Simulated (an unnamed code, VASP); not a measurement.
## One calculation of CaF2, two programs

The input INCAR:

```
ALGO = Normal ; EDIFF = 1E-6
ENCUT = 600 ; GGA = PE
GGA_COMPAT = F ; ISIF = 2
ISMEAR = 0 ; LASPH = T
LCHARG = F ; LREAL = F
LWAVE = F ; NBANDS = 19
NELM = 120 ; PREC = Accurate
SIGMA = 0.05
```

The input KPOINTS:

```
k-points
0
Gamma
  6 6 8
```

File POSCAR:

```
CaF2
1.0
    3.7470998579      0.0000000000      0.0000000000
    0.0000000000      3.7470998579      0.0000000000
    0.0000000000      0.0000000000      3.1554848275
Ca F
1 2
Direct
    0.0000000000      0.0000000000      0.5000000000
    0.0000000000      0.5000000000      0.0000000000
    0.5000000000      0.0000000000      0.0000000000
```

Input for the unnamed code:

```yaml
crystal:
  lattice:
    - [3.7470998579, 0.0, 0.0]
    - [0.0, 3.7470998579, 0.0]
    - [0.0, 0.0, 3.1554848275]
  atoms:
    - { symbol: Ca, position: [0.0, 0.0, 0.5] }
    - { symbol: F, position: [0.0, 0.5, 0.0] }
    - { symbol: F, position: [0.5, 0.0, 0.0] }
basis:
  ecutwfc: 420
kpoints:
  mp_grid: { grid: [6, 6, 8] }
hamiltonian:
  xc: pbe
scf:
  occupations: { method: gaussian, width: 0.05 }
  n_extra_bands: 4
  mixing: { algorithm: anderson, beta: 0.05, ndim: 8 }
output:
  forces: true
  eigenvalues: true
  stress: true
```

Alike in both runs: task single point; functional PBE; k mesh 6 × 6 × 8; occupations gaussian, width 0.05 eV; no spin polarisation.

```csv
,VASP,unnamed code
version,VASP 6.6.1,unnamed code
potentials or method,"VASP PAW PBE potentials, release 64 (Ca_sv, F), cutoff 600 eV","scalar-relativistic, plane waves, PAW"
valence electrons in the cell,24,24
```

|  | VASP | unnamed code | unnamed code less VASP |
| --- | --- | --- | --- |
| gap on the k mesh at the Fermi level (eV) | 4.97 | 4.99 | +0.011 |
| pressure (GPa) | -3.2 | -3.2 | -0.02 |
| traceless stress, the component that is largest in VASP (GPa) | -5.50 | -5.60 | -0.101 |

The functional is the same, so the differences come from potentials, cutoffs and numerics.

Run times:

|  | unnamed code | VASP |
| --- | --- | --- |
| wall time | 5.5 s | not given |
| run on | 1 thread | 1 core |
| processor | AMD EPYC 7571 | AMD EPYC 7R13 |
| launch command | `dft run input.yaml --threads 1 --pin off --max-ram 2560MiB --backend cpu --events-out ev --progress --plain --runs-dir out` | `mpirun -np 1 vasp_std > vasp.out` |

Each run was timed once on a host shared with other jobs, which can slow it. A run may also have computed things that aren't shown. The unnamed code was a development build.
